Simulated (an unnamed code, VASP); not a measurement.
Two plane-wave programs on Al2O3

```xyz
20
Lattice="4.8111 0.0000 0.0000 -2.4055 4.1665 0.0000 0.0000 0.0000 22.2394" Properties=species:S:1:pos:R:3 pbc="T T T"
Al    0.0000    2.7777    7.7536
Al    4.8111    0.0000    8.7082
Al    2.4055    1.3888    8.9963
Al    0.0000    2.7777   10.9160
Al    0.0000    0.0000   11.3234
Al    2.4055    1.3888   13.2431
Al    0.0000    2.7777   13.5312
Al    0.0000    0.0000   14.4858
O     3.2187    0.1063    7.8430
O     3.1096    2.7343    7.8430
O     0.8882    1.3258    7.8430
O     4.0713    1.3036   10.0084
O     1.6465    2.8740   10.0084
O     1.4988   -0.0111   10.0084
O     0.7398    1.4741   12.2309
O     0.7590    4.0701   12.2309
O    -1.4988    2.7888   12.2309
O     1.5923    2.6713   14.3963
O     1.7015    0.0433   14.3963
O     3.9228    1.4518   14.3963
```

Alike in both runs: functional PBE; k mesh 6 × 6 × 1; occupations gaussian, width 0.03 eV; no spin polarisation.

The unnamed code relaxed the structure, and its values are those at the end. VASP's run is a single point on that final structure, the one shown.

```csv
,VASP,unnamed code
version,VASP 6.6.1,unnamed code
potentials or method,"VASP PAW PBE potentials, release 64 (Al, O), cutoff 520 eV","scalar-relativistic, plane waves, PAW"
valence electrons in the cell,96,96
```

|  | VASP | unnamed code | unnamed code less VASP |
| --- | --- | --- | --- |
| gap on the k mesh at the Fermi level (eV) | 4.74 | 4.74 | -0.001 |
| least direct gap on the mesh (eV) | 4.75 | 4.75 | -0.001 |
| rms of the force components (eV/Å) | 0.013 | 0.001 | -0.0119 |

How long it took:

- unnamed code: 14 s of wall time on 1 NVIDIA H100 GPU, with 2 threads of an AMD EPYC 7R13 (Zen 3).

Each run was timed once on a host shared with other jobs, which can slow it. The unnamed code's time covers its whole relaxation, of 5 steps. The unnamed code was a development build. These times show the scale of the cost.
